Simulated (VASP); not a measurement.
Set up this calculation in VASP 6.6.1, as the native input.

* Task: G0W0 quasiparticle levels
* Functional: PBE
* Potentials or basis: VASP PAW PBE potentials, release 64 (Na_sv_GW, H_GW)
* Cutoff: 500 eV
* k mesh: 6 × 6 × 6
* Occupations: gaussian, width 0.01 eV
* Spin: no spin polarisation
* Dipole correction: no
* GW scheme: G0W0
* GW iterations: 1
* Cutoff of the response function: 150
* Frequency points: 48
* Empty bands: 46
* Further INCAR settings: ALGO = EVGW0; EDIFF = 1e-08; NBANDS = 51

NaH:

```
Na H
1.0
     0.00000    2.59692    2.59692
     2.59692    0.00000    2.59692
     2.59692    2.59692    0.00000
Na H
1 1
Direct
  0.00000 0.00000 0.00000
  0.25000 0.25000 0.25000
```

One way to write it, as run:

POSCAR

```
NaH
1.0
    0.0000000000      2.5969210614      2.5969210614
    2.5969210614      0.0000000000      2.5969210614
    2.5969210614      2.5969210614      0.0000000000
Na H
1 1
Direct
    0.0000000000      0.0000000000      0.0000000000
    0.2500000000      0.2500000000      0.2500000000
```

INCAR.step1

```
PREC = Accurate ; ENCUT = 500
EDIFF = 1E-8 ; ISMEAR = 0
SIGMA = 0.01 ; LREAL = F
LASPH = T ; NELM = 80
ALGO = Normal ; LWAVE = T
LCHARG = F ; GGA = PE
```

INCAR.step2

```
PREC = Accurate ; ENCUT = 500
EDIFF = 1E-8 ; ISMEAR = 0
SIGMA = 0.01 ; LREAL = F
LASPH = T ; NELM = 1
ALGO = Exact ; LWAVE = T
LCHARG = F ; GGA = PE
NBANDS = 51 ; LOPTICS = T
ISTART = 1
```

INCAR.step3

```
PREC = Accurate ; ENCUT = 500
EDIFF = 1E-8 ; ISMEAR = 0
SIGMA = 0.01 ; LREAL = F
LASPH = T ; ALGO = EVGW0
LWAVE = F ; LCHARG = F
GGA = PE ; NELMGW = 1
NBANDS = 51 ; ENCUTGW = 150.0
NOMEGA = 48 ; PRECFOCK = Fast
ISTART = 1 ; NBANDSGW = 13
```

KPOINTS

```
Automatic mesh
0
Gamma
  6 6 6
```

Potentials or basis: VASP PAW PBE potentials, release 64 (Na_sv_GW, H_GW).

Command:

```console
$ cat potpaw_PBE.64/Na_sv_GW/POTCAR potpaw_PBE.64/H_GW/POTCAR > POTCAR
$ cp INCAR.step1 INCAR
$ mpirun -np 1 vasp_std > vasp.out
$ cp INCAR.step2 INCAR
$ mpirun -np 1 vasp_std > vasp.out
$ cp INCAR.step3 INCAR
$ mpirun -np 1 vasp_std > vasp.out
```

It gave:

| Item | Value |
| --- | --- |
| Band gap on the k mesh, mean-field level | 3.63 eV, indirect (least direct gap 4.32 eV) |
| Quasiparticle gap | 5.98 eV |
| Least direct quasiparticle gap | 6.71 eV |

Caveat: bands, screening cutoff and mesh are small and nothing is extrapolated, so the quasiparticle values aren't converged.

Run time: 5.4 min on 1 thread of Intel Xeon 8259CL (shared host), peak memory 0.43 GiB.
